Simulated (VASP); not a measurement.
# ScAlN2 (I4_1/amd) in VASP: single point with PBE

Aim: the single point of ScAlN2 with PBE.

Everything below comes from runs of VASP 6.6.1. Logs are shortened: lines on timing, memory, paths and dates and some standing lists are left out, and cuts for length are marked.

## Step 1: The cell of the first run

Symmetry: I4_1/amd, No. 141, tetragonal system. The conventional cell has a = 4.394 Å, b = 4.394 Å, c = 8.394 Å, α = 90.00°, β = 90.00°, γ = 90.00°. Sc (site symmetry -4m2) has 6 N at 2.20 Å within 2.9 Å. Al (site symmetry -4m2) has 6 N at 2.00 to 2.20 Å within 2.6 Å. N (site symmetry 2mm) has 3 Al at 2.00 to 2.20 Å and 3 Sc at 2.20 Å within 2.6 Å.

## Step 2: Single point, PBE

Input file INCAR:

```
SYSTEM = ScAlN2
  PREC = Accurate
  ENCUT = 600
  EDIFF = 1E-6
  ISMEAR = 0
  SIGMA = 0.02
  LREAL = .FALSE.
  LASPH = .TRUE.
  NELM = 120
  ALGO = Normal
  ISIF = 2
  LWAVE = .FALSE.
  LCHARG = .TRUE.
  GGA = PE
  LELF = .TRUE.
  LVHAR = .TRUE.
  NBANDS = 34
  GGA_COMPAT = .FALSE.
```

Input file KPOINTS:

```
Automatic mesh
0
G
  10 10 10
  0 0 0
```

Input file POSCAR:

```
ScAlN2
1.0
   -2.1968151594      2.1968151594      4.1968899854
    2.1968151594     -2.1968151594      4.1968899854
    2.1968151594      2.1968151594     -4.1968899854
Sc Al N
2 2 4
Direct
    0.7500000000      0.2500000000      0.5000000000
    0.0000000000      0.0000000000      0.0000000000
    0.2500000000      0.7500000000      0.5000000000
    0.5000000000      0.5000000000      0.0000000000
    0.4878549998      0.9878549998      0.5000000000
    0.0121450002      0.5121450002      0.5000000000
    0.2621450002      0.2621450002      0.0000000000
    0.7378549998      0.7378549998      0.0000000000
```

Potentials or basis: VASP PAW PBE potentials, release 64 (Sc_sv, Al, N).

Launch:

```bash
$ cat potpaw_PBE.64/Sc_sv/POTCAR potpaw_PBE.64/Al/POTCAR potpaw_PBE.64/N/POTCAR > POTCAR
$ mpirun -np 1 vasp_std > vasp.out
```

OUTCAR:

```text
SYSTEM = ScAlN2
   PREC = Accurate
   ENCUT = 600
   EDIFF = 1E-6
   ISMEAR = 0
   LREAL = .FALSE.
   LASPH = .TRUE.
   NELM = 120
   ISIF = 2
   GGA = PE

 ion  position               nearest neighbor table
   1  0.750  0.250  0.500-   7 2.20   8 2.20   7 2.20   8 2.20   6 2.20   5 2.20   2 3.04   2 3.04
                             2 3.04   4 3.04   4 3.04   4 3.04   4 3.04   2 3.04   3 3.11   3 3.11
   2  0.000  0.000  0.000-   6 2.20   5 2.20   6 2.20   5 2.20   7 2.20   8 2.20   1 3.04   1 3.04
                             1 3.04   3 3.04   3 3.04   1 3.04   3 3.04   3 3.04   4 3.11   4 3.11
   3  0.250  0.750  0.500-   5 2.00   6 2.00   7 2.20   8 2.20   7 2.20   8 2.20   2 3.04   2 3.04
                             2 3.04   4 3.04   4 3.04   2 3.04   4 3.04   4 3.04   1 3.11   1 3.11
   4  0.500  0.500  0.000-   7 2.00   8 2.00   6 2.20   5 2.20   6 2.20   5 2.20   1 3.04   1 3.04
                             1 3.04   3 3.04   3 3.04   3 3.04   3 3.04   1 3.04   2 3.11   2 3.11
   5  0.488  0.988  0.500-   3 2.00   4 2.20   2 2.20   2 2.20   4 2.20   1 2.20
   6  0.012  0.512  0.500-   3 2.00   2 2.20   4 2.20   2 2.20   4 2.20   1 2.20
   7  0.262  0.262  0.000-   4 2.00   3 2.20   1 2.20   3 2.20   1 2.20   2 2.20
   8  0.738  0.738  0.000-   4 2.00   1 2.20   3 2.20   1 2.20   3 2.20   2 2.20

  LATTYP: Found a body centered tetragonal cell.
 ALAT       =     4.3936303188
 C/A-ratio  =     1.9104429280

  Lattice vectors:

 A1 = (  -2.1968151594,   2.1968151594,   4.1968899854)
 A2 = (   2.1968151594,  -2.1968151594,   4.1968899854)
 A3 = (   2.1968151594,   2.1968151594,  -4.1968899854)

Analysis of symmetry for initial positions (statically):
=====================================================================
 Subroutine PRICEL returns:
 Original cell was already a primitive cell.

 Routine SETGRP: Setting up the symmetry group for a
 body centered tetragonal supercell.

 Subroutine GETGRP returns: Found 16 space group operations
 (whereof  8 operations were pure point group operations)
 out of a pool of 16 trial point group operations.

The static configuration has the point symmetry D_2d.
 The point group associated with its full space group is D_4h.

Analysis of symmetry for dynamics (positions and initial velocities):
=====================================================================
 Subroutine PRICEL returns:
 Original cell was already a primitive cell.

 Routine SETGRP: Setting up the symmetry group for a
 body centered tetragonal supercell.

 Subroutine GETGRP returns: Found 16 space group operations
 (whereof  8 operations were pure point group operations)
 out of a pool of 16 trial point group operations.

The dynamic configuration has the point symmetry D_2d.
 The point group associated with its full space group is D_4h.

 Subroutine INISYM returns: Found 16 space group operations
 (whereof  8 operations are pure point group operations),
 and found     1 'primitive' translations

----------------------------------------------------------------------------------------

                                     Primitive cell

  volume of cell :      81.0167

  direct lattice vectors                    reciprocal lattice vectors
    -2.196815159  2.196815159  4.196889985     0.000000000  0.227602217  0.119135837
     2.196815159 -2.196815159  4.196889985     0.227602217  0.000000000  0.119135837
     2.196815159  2.196815159 -4.196889985     0.227602217  0.227602217  0.000000000

  length of vectors
     5.221673988  5.221673988  5.221673988     0.256897093  0.256897093  0.321878142

  position of ions in fractional coordinates (direct lattice)
     0.750000000  0.250000000  0.500000000
     0.000000000  0.000000000  0.000000000
     0.250000000  0.750000000  0.500000000
     0.500000000  0.500000000  0.000000000
     0.487855000  0.987855000  0.500000000
     0.012145000  0.512145000  0.500000000
     0.262145000  0.262145000  0.000000000
     0.737855000  0.737855000  0.000000000

  ion indices of the primitive-cell ions
   primitive index   ion index
                 1           1
                 2           2
                 3           3
                 4           4
                 5           5
                 6           6
                 7           7
                 8           8

----------------------------------------------------------------------------------------

 KPOINTS: Automatic mesh

Automatic generation of k-mesh.
 Grid dimensions read from file:
 generate k-points for:   10   10   10

 Generating k-lattice:

  Cartesian coordinates                     Fractional coordinates (reciprocal lattice)
     0.000000000  0.022760222  0.011913584     0.100000000 -0.000000000  0.000000000
     0.022760222  0.000000000  0.011913584    -0.000000000  0.100000000  0.000000000
     0.022760222  0.022760222  0.000000000     0.000000000  0.000000000  0.100000000

  Length of vectors
     0.025689709  0.025689709  0.032187814

  Shift w.r.t. Gamma in fractional coordinates (k-lattice)
     0.000000000  0.000000000  0.000000000

 Subroutine IBZKPT returns following result:
 ===========================================

 Found    102 irreducible k-points:

 Following reciprocal coordinates:
            Coordinates               Weight
  0.000000  0.000000  0.000000      1.000000
  0.100000  0.000000  0.000000      8.000000
  0.200000  0.000000  0.000000      8.000000
  0.300000 -0.000000  0.000000      8.000000
  0.400000  0.000000  0.000000      8.000000
  0.500000  0.000000 -0.000000      4.000000
[... 16 lines left out ...]
  0.300000  0.300000  0.000000      8.000000
  0.400000  0.300000  0.000000     16.000000
 [... further k-points ...]
   k-points           NKPTS =    102   k-points in BZ     NKDIM =    102   number of bands    NBANDS=     34
   number of dos      NEDOS =    301   number of ions     NIONS =      8
   total plane-waves  NPLWV =  74088
   dimension x,y,z NGX =    42 NGY =   42 NGZ =   42
   dimension x,y,z NGXF=    84 NGYF=   84 NGZF=   84
   ions per type =               2   2   4
   NGX,Y,Z   is equivalent  to a cutoff of  13.37, 13.37, 13.37 a.u.
   NGXF,Y,Z  is equivalent  to a cutoff of  26.74, 26.74, 26.74 a.u.
 SYSTEM =  ScAlN2
   PREC   = accura    normal or accurate (medium, high low for compatibility)
   ISTART =      0    job   : 0-new  1-cont  2-samecut
   ICHARG =      2    charge: 1-file 2-atom 10-const
   ISPIN  =      1    spin polarized calculation?
   LNONCOLLINEAR =      F non collinear calculations
   LSORBIT =      F    spin-orbit coupling
   LASPH  =      T    aspherical Exc in radial PAW
   ENCUT  =  600.0 eV  44.10 Ry    6.64 a.u.  10.43 10.43 10.43*2*pi/ulx,y,z
   NELM   =    120;   NELMIN=  2; NELMDL= -5     # of ELM steps
   EDIFF  = 0.1E-05   stopping-criterion for ELM
   LREAL  =      F    real-space projection
   EDIFFG = 0.1E-04   stopping-criterion for IOM
   NSW    =      0    number of steps for IOM
   IBRION =     -1    ionic relax: 0-MD 1-quasi-New 2-CG
   NFREE  =      0    steps in history (QN), initial steepest desc. (CG)
   ISIF   =      2    stress and relaxation
   ISYM   =      2    0-nonsym 1-usesym 2-fastsym
   POTIM  = 0.5000    time-step for ionic-motion
   TEBEG  =    0.0;   TEEND  =   0.0 temperature during run
   PSTRESS=    0.0 pullay stress
   NELECT =      48.0000    total number of electrons
   NUPDOWN=      -1.0000    fix difference up-down
   EMIN   =  10.00;   EMAX   =-10.00  energy-range for DOS
   EFERMI =   0.00;   METHOD = LEGACY
   ISMEAR =     0;   SIGMA  =   0.02  broadening in eV -4-tet -1-fermi 0-gaus
   EFERMI_NEDOS =   21; number of points for ismear=-14 and -15
   IALGO  =     38    algorithm
   IMIX   =      4    mixing-type and parameters
     AMIX     =   0.40;   BMIX     =  1.00
     AMIX_MAG =   1.60;   BMIX_MAG =  1.00
  volume/ion in A,a.u.               =      10.13        68.34
  Fermi-wavevector in a.u.,A,eV,Ry     =   1.374982  2.598339 25.722845  1.890576
  Thomas-Fermi vector in A             =   2.500359
   LORBIT       =      0    0 simple, 1 ext, 2 COOP (PROOUT), +10 PAW based schemes
   GGA     = PE    functional components
   LHFCALC =     F    Hartree Fock is set to
   AEXX    =    0.0000 exact exchange contribution
   IVDW    =     0    specifies the selected vdW correction
   LEPSILON=     F    determine dielectric tensor
   LRPA    =     F    only Hartree local field effects (RPA)
 non-spin polarized calculation
 Gauss-broadening in eV      SIGMA  =   0.02
  energy-cutoff  :      600.00
  volume of cell :       81.02
 maximum number of plane-waves:      2740
 NGX is ok and might be reduce to    42

 number of electron      48.0000005 magnetization

 Free energy of the ion-electron system (eV)
  ---------------------------------------------------
  ext. energy  EPLUGINS =         0.00000000
  ---------------------------------------------------
  free energy    TOTEN  =       -64.85743918 eV

  energy without entropy =      -64.85743918  energy(sigma->0) =      -64.85743918

 E-fermi :   7.4451     XC(G=0): -11.9420

 val. band max:        7.2899241978   @ k =   0.0000   0.0000   0.0000
 cond. band min:       8.2502131199   @ k =   0.5000   0.5000   0.5000
 fundamental gap:      0.9602889221
 Fermi energy:         7.4451167136

 k-point     1 :       0.0000    0.0000    0.0000
  band No.  band energies     occupation
      1     -40.8723      2.00000
      2     -40.7648      2.00000
      3     -19.7806      2.00000
      4     -19.6258      2.00000
      5     -19.6258      2.00000
      6     -19.4671      2.00000
[... 26 lines left out ...]
     33      12.1034      0.00000
     34      12.4783      0.00000

 k-point     2 :       0.1000    0.0000    0.0000
  band No.  band energies     occupation
      1     -40.8703      2.00000
      2     -40.7667      2.00000
      3     -19.7815      2.00000
      4     -19.6376      2.00000
      5     -19.6287      2.00000
      6     -19.4680      2.00000
[... 806 lines left out ...]
 k-point    24 :       0.4000    0.3000    0.0000
  band No.  band energies     occupation
      1     -40.8304      2.00000
      2     -40.8048      2.00000
      3     -19.8036      2.00000
      4     -19.7863      2.00000
      5     -19.6206      2.00000
      6     -19.5421      2.00000
[... 26 lines left out ...]
     33      13.8493      0.00000
     34      14.5605      0.00000

 [... further k-points ...]

------------------------ aborting loop because EDIFF is reached ----------------------------------------

  FORCE on cell =-STRESS in cart. coord.  units (eV):
  Direction    XX          YY          ZZ          XY          YZ          ZX
  --------------------------------------------------------------------------------------
  -------------------------------------------------------------------------------------
  Total        0.2521779      0.2521779      0.2276947      0.0000000     -0.0000000      0.0000000
  in kB        4.9870415      4.9870415      4.5028640      0.0000000     -0.0000000      0.0000000
  external PRESSURE =       4.8256490 kB  Pullay stress =       0.0000000 kB

 VOLUME and BASIS-vectors are now :
 -----------------------------------------------------------------------------
  energy-cutoff  :      600.00
  volume of cell :       81.02
      direct lattice vectors                 reciprocal lattice vectors
    -2.196815159  2.196815159  4.196889985     0.000000000  0.227602217  0.119135837
     2.196815159 -2.196815159  4.196889985     0.227602217  0.000000000  0.119135837
     2.196815159  2.196815159 -4.196889985     0.227602217  0.227602217  0.000000000

 POSITION                                       TOTAL-FORCE (eV/Angst)
 -----------------------------------------------------------------------------------
      0.00000      2.19682      2.09844        -0.000000     -0.000000     -0.000000
      0.00000      0.00000      0.00000        -0.000000     -0.000000      0.000000
      2.19682      0.00000      2.09844        -0.000000     -0.000000      0.000000
      0.00000      0.00000      4.19689        -0.000000     -0.000000      0.000000
      2.19682      0.00000      4.09495         0.000000      0.000000     -0.043387
      2.19682      0.00000      0.10194        -0.000000     -0.000000      0.043387
      0.00000      0.00000      2.20039         0.000000      0.000000      0.043387
      0.00000      0.00000      6.19339         0.000000      0.000000     -0.043387
 -----------------------------------------------------------------------------------
    total drift:                               -0.000000     -0.000000      0.000000

  FREE ENERGIE OF THE ION-ELECTRON SYSTEM (eV)
  ---------------------------------------------------
  free  energy   TOTEN  =       -64.8574391811 eV

  energy  without entropy=      -64.8574391811  energy(sigma->0) =      -64.85743918
```

It took 11 min on 1 thread of Oxide Virtual Turin-like, shared host; peak memory 0.43 GiB.

What came out:

```yaml
Free_energy: -64.8574 eV
Pressure: 0.5 GPa
Largest_force: 0.043 eV/Å
Band_gap_on_the_k_mesh: 0.96 eV (least direct gap 1.05 eV)
```

Forces on the atoms (eV/Å):
```
Sc   0.000  0.000  0.000
Sc   0.000  0.000  0.000
Al   0.000  0.000  0.000
Al   0.000  0.000  0.000
N    0.000  0.000 -0.043
N    0.000  0.000  0.043
N    0.000  0.000  0.043
N    0.000  0.000 -0.043
```
